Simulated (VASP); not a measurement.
# Al16Cu in VASP: notebook, part 2 of 2

VASP 6.6.1. Earlier steps stand in the parts before.

## Step 5: Single point, PBE+D3(BJ)

INCAR

```
PREC = Accurate
ENCUT = 520
EDIFF = 1E-6
ISMEAR = 0
SIGMA = 0.1
LREAL = Auto
LASPH = T
NELM = 100
ALGO = Normal
ISIF = 2
LWAVE = F
LCHARG = F
LDIPOL = T
IDIPOL = 3
DIPOL = 0.5 0.5 0.300
GGA = PE
IVDW = 12
NBANDS = 44
```

KPOINTS

```
regular mesh
0
Gamma
  5 4 1
```

POSCAR

```
Al16Cu
1.0
    5.6314608543      0.0000000000      0.0000000000
    0.0000000000      7.9640883162      0.0000000000
    0.0000000000      0.0000000000     21.3288851192
Al Cu
16 1
Direct
    0.2500000000      0.2500000000      0.1875391038
    0.2500000000      0.7500000000      0.1875391038
    0.7500000000      0.2500000000      0.1875391038
    0.7500000000      0.7500000000      0.1875391038
    0.0000000000      0.0000000000      0.2535465489
    0.0000000000      0.5000000000      0.2535465489
    0.5000000000      0.0000000000      0.2535465489
    0.5000000000      0.5000000000      0.2535465489
    0.2500000000      0.2500000000      0.3225569796
    0.2500000000      0.7500000000      0.3225569796
    0.7500000000      0.2500000000      0.3225569796
    0.7500000000      0.7500000000      0.3225569796
    0.0000000000      0.0000000000      0.3858094351
    0.0000000000      0.5000000000      0.3858094351
    0.5000000000      0.0000000000      0.3858094351
    0.5000000000      0.5000000000      0.3858094351
    0.2500000000      0.2500000000      0.5030213750
```

Potentials or basis: VASP PAW PBE potentials, release 64 (Al, Cu).

The run is started by

```
$ cat potpaw_PBE.64/Al/POTCAR potpaw_PBE.64/Cu/POTCAR > POTCAR
$ mpirun -np 1 vasp_std > vasp.out
```

OUTCAR:

```text
PREC = Accurate
   ENCUT = 520
   EDIFF = 1E-6
   ISMEAR = 0
   LREAL = Auto
   LASPH = T
   NELM = 100
   ISIF = 2
   GGA = PE
   IVDW = 12
 IVDW          = 12

 ion  position               nearest neighbor table
   1  0.250  0.250  0.188-   3 2.82   3 2.82   6 2.82   7 2.82   8 2.82   5 2.82   9 2.88
   2  0.250  0.750  0.188-   4 2.82   4 2.82   6 2.82   7 2.82   8 2.82   5 2.82  10 2.88
   3  0.750  0.250  0.188-   1 2.82   1 2.82   6 2.82   7 2.82   8 2.82   5 2.82  11 2.88
   4  0.750  0.750  0.188-   2 2.82   2 2.82   6 2.82   7 2.82   8 2.82   5 2.82  12 2.88
   5  0.000  0.000  0.254-   7 2.82   7 2.82   3 2.82   4 2.82   1 2.82   2 2.82  13 2.82  11 2.85
                            12 2.85   9 2.85  10 2.85
   6  0.000  0.500  0.254-   8 2.82   8 2.82   3 2.82   4 2.82   1 2.82   2 2.82  14 2.82  11 2.85
                            12 2.85   9 2.85  10 2.85
   7  0.500  0.000  0.254-   5 2.82   5 2.82   3 2.82   4 2.82   1 2.82   2 2.82  15 2.82  11 2.85
                            12 2.85   9 2.85  10 2.85
   8  0.500  0.500  0.254-   6 2.82   6 2.82   3 2.82   4 2.82   1 2.82   2 2.82  16 2.82  11 2.85
                            12 2.85   9 2.85  10 2.85
   9  0.250  0.250  0.323-  13 2.79  14 2.79  15 2.79  16 2.79  11 2.82  11 2.82   7 2.85   8 2.85
                             5 2.85   6 2.85   1 2.88
  10  0.250  0.750  0.323-  13 2.79  14 2.79  15 2.79  16 2.79  12 2.82  12 2.82   7 2.85   8 2.85
                             5 2.85   6 2.85   2 2.88
  11  0.750  0.250  0.323-  13 2.79  14 2.79  15 2.79  16 2.79   9 2.82   9 2.82   7 2.85   8 2.85
                             5 2.85   6 2.85   3 2.88
  12  0.750  0.750  0.323-  13 2.79  14 2.79  15 2.79  16 2.79  10 2.82  10 2.82   7 2.85   8 2.85
                             5 2.85   6 2.85   4 2.88
  13  0.000  0.000  0.386-   9 2.79  10 2.79  11 2.79  12 2.79  15 2.82  15 2.82   5 2.82
  14  0.000  0.500  0.386-   9 2.79  10 2.79  11 2.79  12 2.79  16 2.82  16 2.82   6 2.82
  15  0.500  0.000  0.386-   9 2.79  10 2.79  11 2.79  12 2.79  13 2.82  13 2.82   7 2.82
  16  0.500  0.500  0.386-   9 2.79  10 2.79  11 2.79  12 2.79  14 2.82  14 2.82   8 2.82
  17  0.250  0.250  0.503-

  LATTYP: Found a simple orthorhombic cell.
 ALAT       =     5.6314608543
 B/A-ratio  =     1.4142135624
 C/A-ratio  =     3.7874515461

  Lattice vectors:

 A1 = (   5.6314608543,   0.0000000000,   0.0000000000)
 A2 = (   0.0000000000,   7.9640883162,   0.0000000000)
 A3 = (   0.0000000000,   0.0000000000,  21.3288851192)

Analysis of symmetry for initial positions (statically):
=====================================================================
 Subroutine PRICEL returns:
 Original cell was already a primitive cell.

 Routine SETGRP: Setting up the symmetry group for a
 simple orthorhombic supercell.

 Subroutine GETGRP returns: Found  4 space group operations
 (whereof  1 operations were pure point group operations)
 out of a pool of  8 trial point group operations.

The static configuration has the point symmetry C_1 .
 The point group associated with its full space group is C_2v.

Analysis of symmetry for dynamics (positions and initial velocities):
=====================================================================
 Subroutine PRICEL returns:
 Original cell was already a primitive cell.

 Routine SETGRP: Setting up the symmetry group for a
 simple orthorhombic supercell.

 Subroutine GETGRP returns: Found  4 space group operations
 (whereof  1 operations were pure point group operations)
 out of a pool of  8 trial point group operations.

The dynamic configuration has the point symmetry C_1 .
 The point group associated with its full space group is C_2v.

[... 104 lines left out ...]
   ISTART =      0    job   : 0-new  1-cont  2-samecut
   ICHARG =      2    charge: 1-file 2-atom 10-const
   ISPIN  =      1    spin polarized calculation?
   LNONCOLLINEAR =      F non collinear calculations
   LSORBIT =      F    spin-orbit coupling
   LASPH  =      T    aspherical Exc in radial PAW
   ENCUT  =  520.0 eV  38.22 Ry    6.18 a.u.  10.47 14.81 39.66*2*pi/ulx,y,z
   NELM   =    100;   NELMIN=  2; NELMDL= -5     # of ELM steps
   EDIFF  = 0.1E-05   stopping-criterion for ELM
   LREAL  =      T    real-space projection
   EDIFFG = 0.1E-04   stopping-criterion for IOM
   NSW    =      0    number of steps for IOM
   IBRION =     -1    ionic relax: 0-MD 1-quasi-New 2-CG
   NFREE  =      0    steps in history (QN), initial steepest desc. (CG)
   ISIF   =      2    stress and relaxation
   ISYM   =      2    0-nonsym 1-usesym 2-fastsym
   POTIM  = 0.5000    time-step for ionic-motion
   TEBEG  =    0.0;   TEEND  =   0.0 temperature during run
   PSTRESS=    0.0 pullay stress
   NELECT =      59.0000    total number of electrons
   NUPDOWN=      -1.0000    fix difference up-down
   EMIN   =  10.00;   EMAX   =-10.00  energy-range for DOS
   EFERMI =   0.00;   METHOD = LEGACY
   ISMEAR =     0;   SIGMA  =   0.10  broadening in eV -4-tet -1-fermi 0-gaus
   EFERMI_NEDOS =   21; number of points for ismear=-14 and -15
   IALGO  =     38    algorithm
   IMIX   =      4    mixing-type and parameters
     AMIX     =   0.40;   BMIX     =  1.00
     AMIX_MAG =   1.60;   BMIX_MAG =  1.00
  volume/ion in A,a.u.               =      56.27       379.73
  Fermi-wavevector in a.u.,A,eV,Ry     =   0.646820  1.222313  5.692360  0.418377
  Thomas-Fermi vector in A             =   1.714927
   LORBIT       =      0    0 simple, 1 ext, 2 COOP (PROOUT), +10 PAW based schemes
   GGA     = PE    functional components
   LHFCALC =     F    Hartree Fock is set to
   AEXX    =    0.0000 exact exchange contribution
   IVDW    =    12    specifies the selected vdW correction
   LEPSILON=     F    determine dielectric tensor
   LRPA    =     F    only Hartree local field effects (RPA)
 non-spin polarized calculation
 Gauss-broadening in eV      SIGMA  =   0.10
  energy-cutoff  :      520.00
  volume of cell :      956.59
 maximum number of plane-waves:     25803
 NGX is ok and might be reduce to    42

 dipolmoment           0.000000      0.000000     -0.000651 electrons x Angstroem

 number of electron      59.0000021 magnetization

 dipolmoment           0.000000      0.000000      0.048040 electrons x Angstroem

 Free energy of the ion-electron system (eV)
  ---------------------------------------------------
  ext. energy  EPLUGINS =         0.00000000
  ---------------------------------------------------
  free energy    TOTEN  =       -56.22427452 eV

  energy without entropy =      -56.16134193  energy(sigma->0) =      -56.19280823

 E-fermi :  -0.5938     XC(G=0):  -4.0656

 val. band max:       -0.5966313302   @ k =   0.2000   0.0000   0.0000
 cond. band min:      -0.5832961779   @ k =   0.2000   0.2500   0.0000
 fundamental gap:      0.0133351523
 Fermi energy:        -0.5937621753

 k-point     1 :       0.0000    0.0000    0.0000
  band No.  band energies     occupation
      1     -11.0515      2.00000
      2      -8.7985      2.00000
      3      -8.7436      2.00000
      4      -8.6080      2.00000
      5      -6.5070      2.00000
      6      -6.4797      2.00000
[... 385 lines left out ...]
     40       1.7958      0.00000
     41       2.0159      0.00000
 [bands above 41 left out]

------------------------ aborting loop because EDIFF is reached ----------------------------------------

 vacuum level on the upper side and lower side of the slab       (xc-potential included)        -0.019        -0.221

 Edisp (eV)   -3.63179

 E8    (eV) :    -1.6986

  FORCE on cell =-STRESS in cart. coord.  units (eV):
  Direction    XX          YY          ZZ          XY          YZ          ZX
  --------------------------------------------------------------------------------------
  -------------------------------------------------------------------------------------
  Total     -12.03394    -4.70329    -4.30057     0.00000     0.00000     0.00000
  in kB     -20.15548    -7.87748    -7.20297     0.00000     0.00000     0.00000
  external pressure =      -11.75 kB  Pullay stress =        0.00 kB

 VOLUME and BASIS-vectors are now :
 -----------------------------------------------------------------------------
  energy-cutoff  :      520.00
  volume of cell :      956.59
      direct lattice vectors                 reciprocal lattice vectors
     5.631460854  0.000000000  0.000000000     0.177573817  0.000000000  0.000000000
     0.000000000  7.964088316  0.000000000     0.000000000  0.125563650  0.000000000
     0.000000000  0.000000000 21.328885119     0.000000000  0.000000000  0.046884776

 POSITION                                       TOTAL-FORCE (eV/Angst)
 -----------------------------------------------------------------------------------
      1.40787      1.99102      4.00000        -0.000000      0.000000      0.163002
      1.40787      5.97307      4.00000        -0.000000      0.000000      0.159074
      4.22360      1.99102      4.00000        -0.000000      0.000000      0.183496
      4.22360      5.97307      4.00000        -0.000000      0.000000      0.130839
      0.00000      0.00000      5.40787        -0.097024     -0.013530     -0.124682
      0.00000      3.98204      5.40787        -0.097024      0.013530     -0.124682
[... 9 lines left out ...]
      2.81573      3.98204      8.22889        -0.039230     -0.183465      0.313653
      1.40787      1.99102     10.72889        -0.000000      0.000000     -1.274726
 -----------------------------------------------------------------------------------
    total drift:                                0.000000      0.000000      0.001011

  FREE ENERGIE OF THE ION-ELECTRON SYSTEM (eV)
  ---------------------------------------------------
  free  energy   TOTEN  =       -59.8560638511 eV

  energy  without entropy=      -59.7931312588  energy(sigma->0) =      -59.82459755

 vacuum level on the upper side and lower side of the slab         3.532         3.343
```

Wall time 26 min (1 thread of Intel Xeon Platinum 8488C (Sapphire Rapids), shared host); peak memory 0.88 GiB.

Results:

| Item | Value |
| --- | --- |
| Free energy | -59.8561 eV |
| Largest force | 1.275 eV/Å |
| Band gap on the k mesh | zero (an odd number of electrons rules out a gap without spin polarisation) |
| Dispersion energy per atom | -0.214 eV |

Forces on the atoms (eV/Å):
```
Al   0.000  0.000  0.163
Al   0.000  0.000  0.159
Al   0.000  0.000  0.183
Al   0.000  0.000  0.131
Al  -0.097 -0.014 -0.125
Al  -0.097  0.014 -0.125
Al   0.097 -0.014 -0.125
Al   0.097  0.014 -0.125
Al   0.000  0.000 -0.095
Al   0.000  0.000  0.096
Al   0.000  0.000 -0.044
Al   0.000  0.000 -0.075
Al   0.039  0.183  0.314
Al   0.039 -0.183  0.314
Al  -0.039  0.183  0.314
Al  -0.039 -0.183  0.314
Cu   0.000  0.000 -1.275
```

Levels at points of the mesh, in eV from the Fermi level:
```tsv
k point	band 26	band 27	band 28	band 29	band 30	band 31	band 32	band 33	band 34	band 35
(0.00, 0.00, 0.00)	-1.07	-0.74	-0.68	-0.56	-0.25	-0.13	0.06	0.20	1.07	1.19
(0.00, 0.50, 0.00)	-0.88	-0.88	-0.84	-0.83	-0.12	0.26	0.26	0.31	0.32	1.14
```

## Step 6: Summary

| cell | gap on the mesh (eV) | largest force (eV/Å) |
| --- | --- | --- |
| as given, atomic positions A | none | 1.03 |
| as given, atomic positions B | none | 1.25 |
| as given, atomic positions C | none | 1.52 |
| as given, atomic positions D | none | 1.27 |

Alike in all rows: task single point; level PBE+D3(BJ); potentials or basis VASP PAW PBE potentials, release 64 (Al, Cu); no spin polarisation; k mesh 5 × 4 × 1; cutoff (eV) 520; smearing gaussian 0.1 eV.

Absolute energies hang on the potentials; compare differences alone.

The gap in the log of VASP goes by the Fermi energy; the results here count the filled bands.